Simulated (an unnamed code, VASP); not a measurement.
**MnFeC4N4: VASP beside the unnamed code**

File INCAR:

```
SYSTEM = MnFeC4N4
PREC = Accurate ; ENCUT = 520
EDIFF = 1E-7 ; ISMEAR = 0
SIGMA = 0.1 ; LREAL = .FALSE.
LASPH = .TRUE. ; NELM = 150
ALGO = Normal ; ISIF = 2
LWAVE = .FALSE. ; LCHARG = .FALSE.
ISPIN = 2 ; MAGMOM = 4 4 0 0 0 0 0 0 0 0
LORBIT = 11 ; LMAXMIX = 4
GGA = PE ; NBANDS = 44
```

KPOINTS

```
Automatic mesh
0
G
  4 4 6
  0 0 0
```

The input POSCAR:

```
MnFeC4N4
1.0
    7.2662292800      0.0000000000      0.0000000000
    0.0000000000      7.2662292800      0.0000000000
    0.0000000000      0.0000000000      3.5624227800
Mn Fe C N
1 1 4 4
Direct
    0.0000000000      0.0000000000      0.0000000000
    0.5000000000      0.5000000000      0.0000000000
    0.1885947800      0.8114052200      0.0000000000
    0.8114052200      0.1885947800      0.0000000000
    0.1885947800      0.1885947800      0.0000000000
    0.8114052200      0.8114052200      0.0000000000
    0.3024523200      0.6975476800      0.0000000000
    0.6975476800      0.3024523200      0.0000000000
    0.3024523200      0.3024523200      0.0000000000
    0.6975476800      0.6975476800      0.0000000000
```

Input for the unnamed code:

```yaml
crystal:
  lattice:
    - [7.26622928, 0.0, 0.0]
    - [0.0, 7.26622928, 0.0]
    - [0.0, 0.0, 3.56242278]
  atoms:
    - { symbol: Mn, position: [0.0, 0.0, 0.0], spin: 4.0 }
    - { symbol: Fe, position: [0.5, 0.5, 0.0], spin: 4.0 }
    - { symbol: C, position: [0.18859478, 0.81140522, 0.0] }
    - { symbol: C, position: [0.81140522, 0.18859478, 0.0] }
    - { symbol: C, position: [0.18859478, 0.18859478, 0.0] }
    - { symbol: C, position: [0.81140522, 0.81140522, 0.0] }
    - { symbol: "N", position: [0.30245232, 0.69754768, 0.0] }
    - { symbol: "N", position: [0.69754768, 0.30245232, 0.0] }
    - { symbol: "N", position: [0.30245232, 0.30245232, 0.0] }
    - { symbol: "N", position: [0.69754768, 0.69754768, 0.0] }
basis:
  ecutwfc: 420
kpoints:
  mp_grid: { grid: [4, 4, 6] }
hamiltonian:
  xc: pbe
scf:
  occupations: { method: gaussian, width: 0.1 }
  lower_state_search: "off"
output:
  forces: true
  stress: true
  eigenvalues: true
  populations: true
magnetization:
  spin_polarized: true
```

Alike in both runs: task single point; functional PBE; k mesh 4 × 4 × 6; occupations gaussian, width 0.1 eV; collinear spin.

|  | VASP | unnamed code |
| --- | --- | --- |
| version | VASP 6.6.1 | unnamed code |
| potentials or method | VASP PAW PBE potentials, release 64 (Mn_pv, Fe, C, N) | scalar-relativistic, plane waves, PAW |
| plane-wave cutoff (eV) | 520 | 420 |
| valence electrons in the cell | 57 | 67 |

VASP gave:

| Item | Value |
| --- | --- |
| gap on the k mesh at the Fermi level (eV) | none |
| pressure (GPa) | -2.8 |
| traceless stress, the component that is largest in VASP (GPa) | 3.77 |
| rms of the force components (eV/Å) | 0.820 |
| net moment per atom (μB) | 0.50 |
| size of the moment on the site where the two differ most (μB) | 1.82 |

Task: What did the unnamed code give for the same quantities?

Result: gap on the k mesh at the Fermi level (eV): none; pressure (GPa): 0.6; traceless stress, the component that is largest in VASP (GPa): -0.73; rms of the force components (eV/Å): 0.158; net moment per atom (μB): 0.70; size of the moment on the site where the two differ most (μB): 3.30.

The net moments are unlike, so the other rows may belong to different states. Site moments also hang on the region over which each program counts them. Atom by atom the forces differ by 0.666 eV/Å (rms over components). A gap of «none» marks a metal or a gap that the smearing closes. VASP's potentials hold 57 valence electrons a cell and the unnamed code's 67, so a difference there can come from the potentials and not from the codes.

Noted on VASP's run: the standard files for N, O and F lose accuracy on very short bonds.

Run times:

- unnamed code: 32 s of wall time on 1 thread of an Intel Xeon 6975P-C (Granite Rapids), started by `dft run input.yaml --threads 1 --pin off --max-ram 2560MiB --backend cpu --events-out ev --progress --plain --runs-dir out`.

Each run was timed once on a host shared with other jobs, which can slow it. A run may also have computed things that aren't shown. The unnamed code was a development build. These times show the scale of the cost.
